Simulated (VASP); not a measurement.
Sb, 2 atoms in the cell. It takes space group R-3m (No. 166, trigonal). The conventional cell has a = 4.342 Å, b = 4.342 Å, c = 11.599 Å, α = 90.00°, β = 90.00°, γ = 120.00°. Sb (site symmetry 3m) has 6 Sb at 2.92 to 3.45 Å within 3.8 Å. 

* Program: VASP 6.6.1
* Task: single point
* Functional: r2SCAN
* Potentials or basis: VASP PAW PBE potentials, release 64 (Sb_d_GW)
* Cutoff: 550 eV
* k mesh: 12 × 12 × 12
* Occupations: gaussian, width 0.1 eV
* Spin: no spin polarisation
* Dipole correction: no
* Further INCAR settings: ALGO = Normal; EDIFF = 1e-06; NBANDS = 22

Potentials or basis: VASP PAW PBE potentials, release 64 (Sb_d_GW).

Command:

```bash
$ cat potpaw_PBE.64/Sb_d_GW/POTCAR > POTCAR
$ cp INCAR.step1 INCAR
$ mpirun -np 1 vasp_std > vasp.out
$ cp INCAR.step2 INCAR
$ mpirun -np 1 vasp_std > vasp.out
```

Hardware: 1 thread of Intel(R) Xeon(R) 6975P-C (Granite Rapids), with other jobs on the host.

Question: How long does it take, and how much memory?

Answer: Wall time 7.2 min on 1 thread of Intel(R) Xeon(R) 6975P-C (Granite Rapids), on a shared host, peak memory 0.42 GiB. Counts: k points 189.
